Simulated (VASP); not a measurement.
# LuBSbO4 (I-4) in VASP: single point with PBE

Aim: the single point of LuBSbO4 with PBE.

Everything below comes from runs of VASP 6.6.1. Logs are shortened: lines on timing, memory, paths and dates and some standing lists are left out, and cuts for length are marked.

## 1. The cell of the first run

The structure is tetragonal, space group I-4 (No. 82). Conventional cell: a = 4.940 Å, b = 4.940 Å, c = 7.572 Å, α = 90.00°, β = 90.00°, γ = 90.00°. B (site symmetry -4) has 4 O at 1.46 Å within 1.9 Å. Within 1.9 Å of O (site symmetry 1) lie 1 B at 1.46 Å. Sb (site symmetry -4) has 8 O at 2.24 to 3.18 Å and 4 B at 3.11 Å within 3.2 Å. Lu (site symmetry -4) has 4 O at 2.03 Å within 2.7 Å.

## 2. Single point, PBE

INCAR reads:

```
SYSTEM = LuBSbO4
ALGO = Normal ; EDIFF = 1E-6
ENCUT = 600 ; GGA = PE
GGA_COMPAT = .FALSE. ; ISIF = 2
ISMEAR = -1 ; LASPH = .TRUE.
LCHARG = .FALSE. ; LREAL = .FALSE.
LWAVE = .FALSE. ; NBANDS = 38
NELM = 120 ; PREC = Accurate
SIGMA = 0.1
```

KPOINTS reads:

```
k-points
0
G
  5 5 5
  0 0 0
```

POSCAR reads:

```
LuBSbO4
1.0
    0.0000000000      4.9396180000      0.0000000000
    4.9396180000      0.0000000000      0.0000000000
    2.4698090000      2.4698090000     -3.7862430000
B O Sb Lu
1 4 1 1
Direct
    0.7500000000      0.2500000000      0.5000000000
    0.4900673955      0.3372019354      0.7100345846
    0.6627980646      0.2001019801      0.2899654154
    0.7998980199      0.9527634800      0.7100345846
    0.0472365200      0.5099326045      0.2899654154
    0.0000000000      0.0000000000      0.0000000000
    0.5000000000      0.5000000000      0.0000000000
```

Potentials or basis: VASP PAW PBE potentials, release 64 (B, O, Sb, Lu).

Command:

```sh
$ cat potpaw_PBE.64/B/POTCAR potpaw_PBE.64/O/POTCAR potpaw_PBE.64/Sb/POTCAR potpaw_PBE.64/Lu/POTCAR > POTCAR
$ mpirun -np 1 vasp_std > vasp.out
```

OUTCAR:

```text
SYSTEM = LuBSbO4
   EDIFF = 1E-6
   ENCUT = 600
   GGA = PE
   ISIF = 2
   ISMEAR = -1
   LASPH = .TRUE.
   LREAL = .FALSE.
   NELM = 120
   PREC = Accurate

 ion  position               nearest neighbor table
   1  0.750  0.250  0.500-   4 1.46   5 1.46   2 1.46   3 1.46
   2  0.490  0.337  0.710-   1 1.46   7 2.03   6 2.24
   3  0.663  0.200  0.290-   1 1.46   7 2.03   6 2.24
   4  0.800  0.953  0.710-   1 1.46   7 2.03   6 2.24
   5  0.047  0.510  0.290-   1 1.46   7 2.03   6 2.24
   6  0.000  0.000  0.000-   5 2.24   4 2.24   2 2.24   3 2.24   7 3.49   7 3.49   7 3.49   7 3.49
                             7 3.79   7 3.79
   7  0.500  0.500  0.000-   2 2.03   3 2.03   4 2.03   5 2.03   6 3.49   6 3.49   6 3.49   6 3.49
                             6 3.79   6 3.79

  LATTYP: Found a body centered tetragonal cell.
 ALAT       =     4.9396180000
 C/A-ratio  =     1.5330104474

  Lattice vectors:

 A1 = (  -2.4698090000,   2.4698090000,   3.7862430000)
 A2 = (   2.4698090000,  -2.4698090000,   3.7862430000)
 A3 = (   2.4698090000,   2.4698090000,  -3.7862430000)

Analysis of symmetry for initial positions (statically):
=====================================================================
 Subroutine PRICEL returns:
 Original cell was already a primitive cell.

 Routine SETGRP: Setting up the symmetry group for a
 body centered tetragonal supercell.

 Subroutine GETGRP returns: Found  4 space group operations
 (whereof  4 operations were pure point group operations)
 out of a pool of 16 trial point group operations.

The static configuration has the point symmetry S_4 .

Analysis of symmetry for dynamics (positions and initial velocities):
=====================================================================
 Subroutine PRICEL returns:
 Original cell was already a primitive cell.

 Routine SETGRP: Setting up the symmetry group for a
 body centered tetragonal supercell.

 Subroutine GETGRP returns: Found  4 space group operations
 (whereof  4 operations were pure point group operations)
 out of a pool of 16 trial point group operations.

The dynamic configuration has the point symmetry S_4 .

 Subroutine INISYM returns: Found  4 space group operations
 (whereof  4 operations are pure point group operations),
 and found     1 'primitive' translations

----------------------------------------------------------------------------------------

                                     Primitive cell

  volume of cell :      92.3837

  direct lattice vectors                    reciprocal lattice vectors
     0.000000000  4.939618000  0.000000000     0.000000000  0.202444804  0.132057029
     4.939618000  0.000000000  0.000000000     0.202444804  0.000000000  0.132057029
     2.469809000  2.469809000 -3.786243000     0.000000000  0.000000000 -0.264114057

  length of vectors
     4.939618000  4.939618000  5.151266742     0.241708414  0.241708414  0.264114057

  position of ions in fractional coordinates (direct lattice)
     0.750000000  0.250000000  0.500000000
     0.490067395  0.337201935  0.710034585
     0.662798065  0.200101980  0.289965415
     0.799898020  0.952763480  0.710034585
     0.047236520  0.509932605  0.289965415
     0.000000000  0.000000000  0.000000000
     0.500000000  0.500000000  0.000000000

  ion indices of the primitive-cell ions
   primitive index   ion index
                 1           1
                 2           2
                 3           3
                 4           4
                 5           5
                 6           6
                 7           7

----------------------------------------------------------------------------------------

 KPOINTS: k-points

Automatic generation of k-mesh.
 Grid dimensions read from file:
 generate k-points for:    5    5    5

 Generating k-lattice:

  Cartesian coordinates                     Fractional coordinates (reciprocal lattice)
     0.000000000  0.040488961  0.026411406     0.200000000  0.000000000  0.000000000
     0.040488961  0.000000000  0.026411406     0.000000000  0.200000000  0.000000000
     0.000000000  0.000000000 -0.052822811     0.000000000  0.000000000  0.200000000

  Length of vectors
     0.048341683  0.048341683  0.052822811

  Shift w.r.t. Gamma in fractional coordinates (k-lattice)
     0.000000000  0.000000000  0.000000000

 Subroutine IBZKPT returns following result:
 ===========================================

 Found     21 irreducible k-points:

 Following reciprocal coordinates:
            Coordinates               Weight
  0.000000  0.000000  0.000000      1.000000
  0.200000  0.000000 -0.000000      8.000000
  0.400000  0.000000  0.000000      8.000000
  0.200000  0.200000 -0.000000      8.000000
  0.400000  0.200000 -0.000000      8.000000
 -0.200000 -0.400000  0.000000      8.000000
[... 13 lines left out ...]
  0.000000  0.000000  0.400000      2.000000
 -0.200000  0.000000  0.400000      4.000000
   k-points           NKPTS =     21   k-points in BZ     NKDIM =     21   number of bands    NBANDS=     38
   number of dos      NEDOS =    301   number of ions     NIONS =      7
   total plane-waves  NPLWV =  67200
   dimension x,y,z NGX =    40 NGY =   40 NGZ =   42
   dimension x,y,z NGXF=    80 NGYF=   80 NGZF=   84
   ions per type =               1   4   1   1
   NGX,Y,Z   is equivalent  to a cutoff of  13.46, 13.46, 13.55 a.u.
   NGXF,Y,Z  is equivalent  to a cutoff of  26.92, 26.92, 27.11 a.u.
 SYSTEM =  LuBSbO4
   PREC   = accura    normal or accurate (medium, high low for compatibility)
   ISTART =      0    job   : 0-new  1-cont  2-samecut
   ICHARG =      2    charge: 1-file 2-atom 10-const
   ISPIN  =      1    spin polarized calculation?
   LNONCOLLINEAR =      F non collinear calculations
   LSORBIT =      F    spin-orbit coupling
   LASPH  =      T    aspherical Exc in radial PAW
   ENCUT  =  600.0 eV  44.10 Ry    6.64 a.u.   9.87  9.87 10.29*2*pi/ulx,y,z
   NELM   =    120;   NELMIN=  2; NELMDL= -5     # of ELM steps
   EDIFF  = 0.1E-05   stopping-criterion for ELM
   LREAL  =      F    real-space projection
   EDIFFG = 0.1E-04   stopping-criterion for IOM
   NSW    =      0    number of steps for IOM
   IBRION =     -1    ionic relax: 0-MD 1-quasi-New 2-CG
   NFREE  =      0    steps in history (QN), initial steepest desc. (CG)
   ISIF   =      2    stress and relaxation
   ISYM   =      2    0-nonsym 1-usesym 2-fastsym
   POTIM  = 0.5000    time-step for ionic-motion
   TEBEG  =    0.0;   TEEND  =   0.0 temperature during run
   PSTRESS=    0.0 pullay stress
   NELECT =      57.0000    total number of electrons
   NUPDOWN=      -1.0000    fix difference up-down
   EMIN   =  10.00;   EMAX   =-10.00  energy-range for DOS
   EFERMI =   0.00;   METHOD = LEGACY
   ISMEAR =    -1;   SIGMA  =   0.10  broadening in eV -4-tet -1-fermi 0-gaus
   EFERMI_NEDOS =   21; number of points for ismear=-14 and -15
   IALGO  =     38    algorithm
   IMIX   =      4    mixing-type and parameters
     AMIX     =   0.40;   BMIX     =  1.00
     AMIX_MAG =   1.60;   BMIX_MAG =  1.00
  volume/ion in A,a.u.               =      13.20        89.06
  Fermi-wavevector in a.u.,A,eV,Ry     =   1.393696  2.633704 26.427799  1.942388
  Thomas-Fermi vector in A             =   2.517317
   LORBIT       =      0    0 simple, 1 ext, 2 COOP (PROOUT), +10 PAW based schemes
   GGA     = PE    functional components
   LHFCALC =     F    Hartree Fock is set to
   AEXX    =    0.0000 exact exchange contribution
   IVDW    =     0    specifies the selected vdW correction
   LEPSILON=     F    determine dielectric tensor
   LRPA    =     F    only Hartree local field effects (RPA)
 non-spin polarized calculation
  energy-cutoff  :      600.00
  volume of cell :       92.38
 maximum number of plane-waves:      3111
   NGX = 19   NGY = 19   NGZ = 21

 number of electron      57.0000000 magnetization

 Free energy of the ion-electron system (eV)
  ---------------------------------------------------
  ext. energy  EPLUGINS =         0.00000000
  ---------------------------------------------------
  free energy    TOTEN  =       -48.24005344 eV

  energy without entropy =      -48.14878805  energy(sigma->0) =      -48.19442075

 E-fermi :   6.4389     XC(G=0): -10.4103

 val. band max:        6.4324981832   @ k =   0.4000   0.2000  -0.0000
 cond. band min:       6.4479424530   @ k =   0.4000   0.2000  -0.2000
 fundamental gap:      0.0154442698
 Fermi energy:         6.4389439067

 k-point     1 :       0.0000    0.0000    0.0000
  band No.  band energies     occupation
      1     -50.1916      2.00000
      2     -21.4054      2.00000
      3     -21.4054      2.00000
      4     -21.2839      2.00000
      5     -16.6906      2.00000
      6     -14.1847      2.00000
[... 30 lines left out ...]
     37      11.2827      0.00000
     38      15.2305      0.00000

 k-point     2 :       0.2000    0.0000   -0.0000
  band No.  band energies     occupation
      1     -50.1916      2.00000
      2     -21.4244      2.00000
      3     -21.4075      2.00000
      4     -21.2933      2.00000
      5     -16.5399      2.00000
      6     -14.2772      2.00000
[... 30 lines left out ...]
     37      11.6774      0.00000
     38      14.3689      0.00000

 k-point     3 :       0.4000    0.0000    0.0000
  band No.  band energies     occupation
      1     -50.1915      2.00000
      2     -21.4569      2.00000
      3     -21.4107      2.00000
      4     -21.3052      2.00000
      5     -16.2590      2.00000
      6     -14.4757      2.00000
[... 30 lines left out ...]
     37      12.6566      0.00000
     38      13.3174      0.00000

 k-point     4 :       0.2000    0.2000   -0.0000
  band No.  band energies     occupation
      1     -50.1915      2.00000
      2     -21.4388      2.00000
      3     -21.4168      2.00000
      4     -21.3053      2.00000
      5     -16.3440      2.00000
      6     -14.3804      2.00000
[... 30 lines left out ...]
     37      12.0565      0.00000
     38      13.7383      0.00000
[... 580 lines left out ...]
      4     -21.3323      2.00000
      5     -16.0782      2.00000
      6     -14.5697      2.00000
[... 30 lines left out ...]
     37      12.3393      0.00000
     38      13.8388      0.00000

 k-point    20 :       0.0000    0.0000    0.4000
  band No.  band energies     occupation
      1     -50.1915      2.00000
      2     -21.4213      2.00000
      3     -21.4213      2.00000
      4     -21.3584      2.00000
      5     -16.1178      2.00000
      6     -14.5984      2.00000
[... 30 lines left out ...]
     37      11.4703      0.00000
     38      14.6487      0.00000

 k-point    21 :      -0.2000    0.0000    0.4000
  band No.  band energies     occupation
      1     -50.1915      2.00000
      2     -21.4405      2.00000
      3     -21.4204      2.00000
      4     -21.3491      2.00000
      5     -16.0355      2.00000
      6     -14.6390      2.00000
[... 30 lines left out ...]
     37      12.1489      0.00000
     38      14.1043      0.00000

------------------------ aborting loop because EDIFF is reached ----------------------------------------

  FORCE on cell =-STRESS in cart. coord.  units (eV):
  Direction    XX          YY          ZZ          XY          YZ          ZX
  --------------------------------------------------------------------------------------
  -------------------------------------------------------------------------------------
  Total       14.6429720     14.6429720      8.6100418      0.0000034     -0.0000000      0.0000000
  in kB      253.9478859    253.9478859    149.3209111      0.0000594     -0.0000000      0.0000000
  external PRESSURE =     219.0722276 kB  Pullay stress =       0.0000000 kB

 VOLUME and BASIS-vectors are now :
 -----------------------------------------------------------------------------
  energy-cutoff  :      600.00
  volume of cell :       92.38
      direct lattice vectors                 reciprocal lattice vectors
     0.000000000  4.939618000  0.000000000     0.000000000  0.202444804  0.132057029
     4.939618000  0.000000000  0.000000000     0.202444804  0.000000000  0.132057029
     2.469809000  2.469809000 -3.786243000     0.000000000  0.000000000 -0.264114057

 POSITION                                       TOTAL-FORCE (eV/Angst)
 -----------------------------------------------------------------------------------
      2.46981      4.93962     -1.89312         0.000000     -0.000000      0.000000
      3.41930      4.17440     -2.68836        -0.081425     -0.111836      0.013617
      1.70459      3.99013     -1.09788        -0.111836      0.081425     -0.013617
      6.45994      5.70484     -2.68836         0.081425      0.111836      0.013617
      3.23503      0.94949     -1.09788         0.111836     -0.081425     -0.013617
      0.00000      0.00000      0.00000         0.000000     -0.000000      0.000000
      2.46981      2.46981      0.00000         0.000000      0.000000      0.000000
 -----------------------------------------------------------------------------------
    total drift:                                0.000006      0.000009     -0.000000

  FREE ENERGIE OF THE ION-ELECTRON SYSTEM (eV)
  ---------------------------------------------------
  free  energy   TOTEN  =       -48.2400534441 eV

  energy  without entropy=      -48.1487880466  energy(sigma->0) =      -48.19442075
```

Run time: 2.5 min. Hardware: 1 thread of Intel Xeon 8481C, shared host; peak memory 0.32 GiB.

What came out:

- Free energy: -48.2401 eV
- Pressure: 21.9 GPa
- Largest force: 0.139 eV/Å
- Band gap on the k mesh: zero (an odd number of electrons rules out a gap without spin polarisation)

Forces on the atoms (eV/Å):
```
B    0.000  0.000  0.000
O   -0.081 -0.112  0.014
O   -0.112  0.081 -0.014
O    0.081  0.112  0.014
O    0.112 -0.081 -0.014
Sb   0.000  0.000  0.000
Lu   0.000  0.000  0.000
```

Caveat: the stress differs along the axes, from 15 to 25 GPa; spin-orbit coupling is left out, which moves the levels of the heavy elements; an odd number of electrons without spin polarisation forces a metal; a magnetic or distorted state may lie lower.
